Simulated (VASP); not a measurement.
Here is a VASP 6.6.1 calculation.

Contents of POSCAR:

```
Lu
1.0
    3.5046535132      0.0000000000      0.0000000000
   -1.7523267566      3.0351189739      0.0000000000
    0.0000000000      0.0000000000      5.4543519543
Lu
2
Direct
    0.3333333333      0.6666666667      0.2500000000
    0.6666666667      0.3333333333      0.7500000000
```

INCAR.step1

```
PREC = Accurate
ENCUT = 520
ISMEAR = -1
SIGMA = 0.05
LREAL = False
LASPH = True
NELM = 80
NBANDS = 32
GGA = PE
ALGO = Normal
EDIFF = 1E-4
LWAVE = True
LCHARG = False
```

The input INCAR.step2:

```
PREC = Accurate
ENCUT = 520
EDIFF = 1E-7
ISMEAR = -1
SIGMA = 0.05
LREAL = False
LASPH = True
NELM = 80
ALGO = Normal
ISIF = 2
LWAVE = False
LCHARG = False
METAGGA = R2SCAN
LMIXTAU = True
NBANDS = 32
ISTART = 1
```

Contents of KPOINTS:

```
Automatic mesh
0
Gamma
  17 17 9
```

Potentials or basis: VASP PAW PBE potentials, release 64 (Lu).

Launch:

```sh
$ cat potpaw_PBE.64/Lu/POTCAR > POTCAR
$ cp INCAR.step1 INCAR
$ mpirun -np 1 vasp_std > vasp.out
$ cp INCAR.step2 INCAR
$ mpirun -np 1 vasp_std > vasp.out
```

**Question.** Estimate the band gap on the k mesh.

**Answer.** Zero (bands 25 and 26 overlap by 1.80 eV).

**Question.** Estimate the pressure.

**Answer.** 0.3 GPa.

Stress tensor (GPa, compression positive):
```
0.29 0.00 0.00
0.00 0.29 0.00
0.00 0.00 0.41
```

Caveat: the PAW data sets were made with another functional, which shifts forces and pressure a little; spin-orbit coupling is left out, which moves the levels of the heavy elements.

The r2SCAN single point behind this (2 atoms in its input) took 24 min of wall time on one MPI rank of Intel Xeon Platinum 8259CL (Skylake/Cascade Lake). The host was shared with other jobs, which can slow a run.
